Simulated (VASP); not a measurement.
Runs of VASP 6.6.1 on ZrS. The structure is that of space group I4/mmm (No. 139), or close to it. The cells are those of the table. 

| cell | gap on the mesh (eV) | pressure (GPa) |
| --- | --- | --- |
| a = 3.620, b = 3.569, c = 3.782 Å, angles 58.9, 57.6, 63.5°, 2 atoms | none | (b) |
| a = 3.792, b = 3.654, c = 3.529 Å, angles 63.7, 59.8, 56.5°, 2 atoms | none | 7.7 |
| a = 3.646, b = 3.544, c = 3.783 Å, angles 59.6, 56.9, 63.5°, 2 atoms | none | 6.5 |
| a = 3.745, b = 3.699, c = 3.526 Å, angles 62.4, 61.1, 56.5°, 2 atoms | none | 5.1 |
| a = 3.770, b = 3.629, c = 3.571 Å, angles 63.1, 59.2, 57.7°, 2 atoms | none | (a) |

Alike in all rows: task single point; level PBEsol; potentials or basis VASP PAW PBE potentials, release 64 (Zr_sv, S); no spin polarisation; k mesh 16 × 16 × 16; cutoff (eV) 520; smearing gaussian 0.15 eV.

Question: Fill in the values left out.

Answer: (a) 4.9; (b) 5.9.

Caveats: the PAW data sets were made with another functional, which shifts forces and pressure a little; the stress differs along the axes, from -10 to 34 GPa (at least some runs); the stress differs along the axes, from -13 to 37 GPa (at least some runs); the stress differs along the axes, from -12 to 34 GPa (at least some runs); the stress differs along the axes, from -13 to 20 GPa (at least some runs); the stress differs along the axes, from -10 to 29 GPa (at least some runs).

A k mesh can miss the band edges, and the runs leave out spin-orbit coupling on Zr.

A gap of «none» marks levels without a gap at the run's occupations.

Time and hardware: 5 timed runs behind this (PBEsol single point; inputs of 2 atoms) needed 5.5 to 7.6 min of wall time each (median 6.3 min), on one MPI rank of Intel Xeon Platinum 8259CL (Skylake/Cascade Lake). Launch command: `mpirun -np 1 vasp_std > vasp.out`. The hosts were shared with other jobs.
